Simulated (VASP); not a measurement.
Input of a VASP 6.6.1 run:

The input INCAR:

```
PREC = Accurate
ENCUT = 750
EDIFF = 1E-6
ISMEAR = 0
SIGMA = 0.02
LREAL = False
LASPH = True
NELM = 120
ALGO = Normal
ISIF = 2
LWAVE = False
LCHARG = True
GGA = PE
LELF = True
LVHAR = True
NBANDS = 43
GGA_COMPAT = False
```

KPOINTS

```
Automatic mesh
0
Gamma
  6 6 6
```

File POSCAR:

```
LiTaO3
1.0
    2.5954004662      1.4984551578      4.6404812906
   -2.5954004662      1.4984551578      4.6404812906
    0.0000000000     -2.9969103157      4.6404812905
Li Ta O
2 2 6
Direct
    0.2817513901      0.2817513901      0.2817513901
    0.7817513901      0.7817513901      0.7817513901
    0.9997629825      0.9997629825      0.9997629825
    0.4997629825      0.4997629825      0.4997629825
    0.8620890432      0.6183048390      0.2262907304
    0.3620890432      0.7262907304      0.1183048390
    0.7262907304      0.1183048390      0.3620890432
    0.1183048390      0.3620890432      0.7262907304
    0.2262907304      0.8620890432      0.6183048390
    0.6183048390      0.2262907304      0.8620890432
```

Potentials or basis: VASP PAW PBE potentials, release 64 (Li_sv, Ta_pv, O).

Command:

```sh
$ cat potpaw_PBE.64/Li_sv/POTCAR potpaw_PBE.64/Ta_pv/POTCAR potpaw_PBE.64/O/POTCAR > POTCAR
$ mpirun -np 1 vasp_std > vasp.out
```

Question: Predict the pressure.

Answer: 0.5 GPa.

Question: Predict the band gap on the k mesh.

Answer: 3.76 eV, indirect (least direct gap 3.78 eV).

Stress tensor (GPa, compression positive):
```
0.49 0.00 0.00
0.00 0.49 0.00
0.00 0.00 0.39
```

Caveat: spin-orbit coupling is left out, which moves the levels of the heavy elements. A k mesh can miss the band edges.

The PBE single point behind this (10 atoms in its input) needed 3.8 min of wall time on one MPI rank of Intel Xeon 6975P-C (Granite Rapids). The host was shared with other jobs, which can slow a run.
